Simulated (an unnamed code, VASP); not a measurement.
Ga3SbAs2 in VASP and in the unnamed code

File INCAR:

```
SYSTEM = Ga3SbAs2
PREC = Accurate
ENCUT = 520
EDIFF = 1E-6
ISMEAR = 0
SIGMA = 0.1
LREAL = .False.
LASPH = .True.
NELM = 80
ALGO = Normal
ISIF = 2
LWAVE = .False.
LCHARG = .False.
GGA = PE
NBANDS = 36
```

Contents of KPOINTS:

```
Automatic mesh
0
Gamma
  12 12 12
  0 0 0
```

File POSCAR:

```
Ga3SbAs2
1.0
   -2.0878419149      2.0878419149      8.8556892576
    2.0878419149     -2.0878419149      8.8556892576
    2.0878419149      2.0878419149     -8.8556892576
Ga Sb As
3 1 2
Direct
    0.8411613079      0.8411613079      0.0000000000
    0.5000000000      0.5000000000      0.0000000000
    0.1588386921      0.1588386921      0.0000000000
    0.2500000000      0.7500000000      0.5000000000
    0.5793807788      0.0793807788      0.5000000000
    0.9206192212      0.4206192212      0.5000000000
```

Input for the unnamed code:

```yaml
crystal:
  lattice:
    - [-2.0878419149, 2.0878419149, 8.8556892576]
    - [2.0878419149, -2.0878419149, 8.8556892576]
    - [2.0878419149, 2.0878419149, -8.8556892576]
  atoms:
    - { symbol: Ga, position: [0.8411613079, 0.8411613079, 0.0] }
    - { symbol: Ga, position: [0.5, 0.5, 0.0] }
    - { symbol: Ga, position: [0.1588386921, 0.1588386921, 0.0] }
    - { symbol: Sb, position: [0.25, 0.75, 0.5] }
    - { symbol: As, position: [0.5793807788, 0.0793807788, 0.5] }
    - { symbol: As, position: [0.9206192212, 0.4206192212, 0.5] }
basis:
  ecutwfc: 420
kpoints:
  mp_grid: { grid: [12, 12, 12] }
  band_path:
    path:
      - [[0.0, 0.0, 0.0], [0.0, 0.0, 0.5], [0.25, 0.25, 0.25], [0.0, 0.5, 0.0], [0.0, 0.0, 0.0], [0.5, 0.5, -0.5], [0.26389602, 0.73610398, -0.26389602]]
      - [[-0.26389602, 0.26389602, 0.26389602], [0.0, 0.0, 0.0]]
      - [[0.0, 0.0, 0.5], [-0.02779204, 0.02779204, 0.5]]
      - [[0.5, 0.5, -0.02779204], [0.5, 0.5, -0.5]]
    npoints: 14
hamiltonian:
  xc: pbe
scf:
  occupations: { method: gaussian, width: 0.1 }
  n_extra_bands: 15
output:
  forces: true
  stress: true
  eigenvalues: true
  populations: true
  dos: { projected: true, de: 0.02, nscf_kmesh: { grid: [15, 15, 15] } }
  bader: true
```

Alike in both runs: task single point; functional PBE; k mesh 12 × 12 × 12; occupations gaussian, width 0.1 eV; no spin polarisation.

```csv
,VASP,unnamed code
version,VASP 6.6.1,unnamed code
potentials or method,"VASP PAW PBE potentials, release 64 (Ga_d, Sb, As)","scalar-relativistic, plane waves, PAW"
plane-wave cutoff (eV),520,420
valence electrons in the cell,54,84
```

The unnamed code gave:

```
gap on the k mesh at the Fermi level (eV) : none
pressure (GPa)                            : 0.0
```

**Question.** What did VASP give for the same quantities?

**Answer.** gap on the k mesh at the Fermi level (eV): none; pressure (GPa): 0.1.

A gap of «none» marks a metal or a gap that the smearing closes. With one functional, cell and mesh, what is left measures potentials, basis and numerics. VASP's potentials hold 54 valence electrons a cell and the unnamed code's 84, so a difference there can come from the potentials and not from the codes.

Spin-orbit coupling is off throughout.

Cost of the runs:

- unnamed code: 11 min of wall time on 1 thread of an Arm Neoverse V1, started by `dft run input.yaml --threads 1 --pin off --max-ram 2560MiB --backend cpu --events-out ev --progress --plain --runs-dir out`.

Each time is that of a single run on a shared host, so it is rough. A run may also have computed things that aren't shown. The unnamed code was a development build. These times show the scale of the cost.
